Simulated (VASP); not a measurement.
Runs of VASP 6.6.1 on HfN. The structure is that of space group I-4m2 (No. 119), or close to it. The cells are those of the table. 

```csv
cell,further INCAR settings,gap on the mesh (eV),pressure (GPa)
"a = 3.476, b = 3.348, c = 3.348 Å, angles 62.5, 58.7, 58.7°, 2 atoms",ALGO = Fast; EDIFF = 1e-06; NBANDS = 14,none,16.0
"a = 3.476, b = 3.676, c = 3.676 Å, angles 56.4, 61.8, 61.8°, 2 atoms",ALGO = Fast; EDIFF = 1e-06; NBANDS = 14,none,(a)
"a = 3.476, b = 3.226, c = 3.226 Å, angles 65.2, 57.4, 57.4°, 2 atoms",ALGO = Fast; EDIFF = 1e-06; NBANDS = 14,none,39.1
"a = 3.476, b = 3.286, c = 3.286 Å, angles 63.9, 58.1, 58.1°, 2 atoms",ALGO = Fast; EDIFF = 1e-07; NBANDS = 14,none,26.7
```

Alike in all rows: task single point; level PBE; potentials or basis VASP PAW PBE potentials, release 64 (Hf_pv, N); no spin polarisation; k mesh 22 × 22 × 22; cutoff (eV) 520; smearing gaussian 0.15 eV.

Task: Estimate the missing entries.

Result: (a) -17.6.

Caveats: spin-orbit coupling is left out, which moves the levels of the heavy elements; an odd number of electrons without spin polarisation forces a metal; a magnetic or distorted state may lie lower; the stress differs along the axes, from 13 to 22 GPa (at least some runs); the stress differs along the axes, from -29 to -12 GPa (at least some runs); the stress differs along the axes, from 35 to 48 GPa (at least some runs); the stress differs along the axes, from 23 to 35 GPa (at least some runs).

A k mesh can miss the band edges, and the runs leave out spin-orbit coupling on Hf.

A gap of «none» marks levels without a gap at the run's occupations.

Run times: 4 timed runs behind this (PBE single point; inputs of 2 atoms) took 6 to 7.2 min of wall time each, on one MPI rank of virtual AMD Turin. Launch command: `mpirun -np 1 vasp_std > vasp.out`. The hosts were shared with other jobs, which can slow a run.
